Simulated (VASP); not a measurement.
Input of a VASP 6.6.1 run:

The input INCAR:

```
SYSTEM = Rb4O
PREC     = Accurate       ! precision mode
ENCUT    = 600            ! plane-wave cutoff, eV
EDIFF    = 1E-7           ! SCF threshold, eV
ISMEAR   = 0              ! smearing method
SIGMA    = 0.1            ! smearing width, eV
LREAL    = .FALSE.        ! projectors in reciprocal space
LASPH    = .TRUE.         ! aspherical terms in the spheres
NELM     = 80             ! most SCF steps
ALGO     = Normal         ! electronic algorithm
ISIF     = 3              ! what is computed and relaxed
LWAVE    = .FALSE.        ! write WAVECAR
LCHARG   = .FALSE.        ! write CHGCAR
GGA      = PE             ! functional
IBRION   = 2              ! ionic algorithm
NSW      = 90             ! ionic steps
EDIFFG   = -0.04          ! ionic threshold
```

File KPOINTS:

```
regular mesh
0
G
  4 4 4
  0 0 0
```

POSCAR

```
Rb4O
1.0
   -3.9909547500      3.9909547500      2.4939450600
    3.9909547500     -3.9909547500      2.4939450600
    3.9909547500      3.9909547500     -2.4939450600
Rb O
4 1
Direct
    0.5981912200      0.8028434700      0.4010346800
    0.8028434700      0.4018087800      0.2046522500
    0.1971565300      0.5981912200      0.7953477500
    0.4018087800      0.1971565300      0.5989653200
    0.0000000000      0.0000000000      0.0000000000
```

Potentials or basis: VASP PAW PBE potentials, release 64 (Rb_sv, O).

Run with:

```bash
$ cat potpaw_PBE.64/Rb_sv/POTCAR potpaw_PBE.64/O/POTCAR > POTCAR
$ mpirun -np 1 vasp_std > vasp.out
```

Problem. Predict the space group after relaxing (to 0.1 Å).

Solution. I4/m (No. 87).

Problem. What does it give for the relaxed cell?

Solution. a = 7.840 Å, b = 7.840 Å, c = 7.840 Å, α = 93.41°, β = 93.41°, γ = 151.77°.

Problem. What does it give for the band gap on the k mesh?

Solution. Zero (bands 21 and 22 overlap by 1.40 eV).

Problem. What does it give for the relaxed volume?

Solution. 44.22 Å³/atom.

Final structure:
```
Rb O
1.0
    -5.37635    5.37635    1.91218
     5.37635   -5.37635    1.91218
     5.37635    5.37635   -1.91218
Rb O
4 1
Direct
  0.51193 0.71524 0.22717
  0.71524 0.48807 0.20331
  0.28476 0.51193 0.79669
  0.48807 0.28476 0.77283
  0.00000 0.00000 0.00000
```

Caveat: the k points lie up to 0.44 Å⁻¹ apart in the final cell, too coarse for converged energies and pressures of a metal; the volume moved by over 15 % at a fixed basis, so the end points are rough.

Cost: the PBE cell relaxation behind this (5 atoms in its input) took 61 min of wall time on one MPI rank of Intel Xeon Platinum 8259CL (Skylake/Cascade Lake). The host was shared with other jobs, which can slow a run.
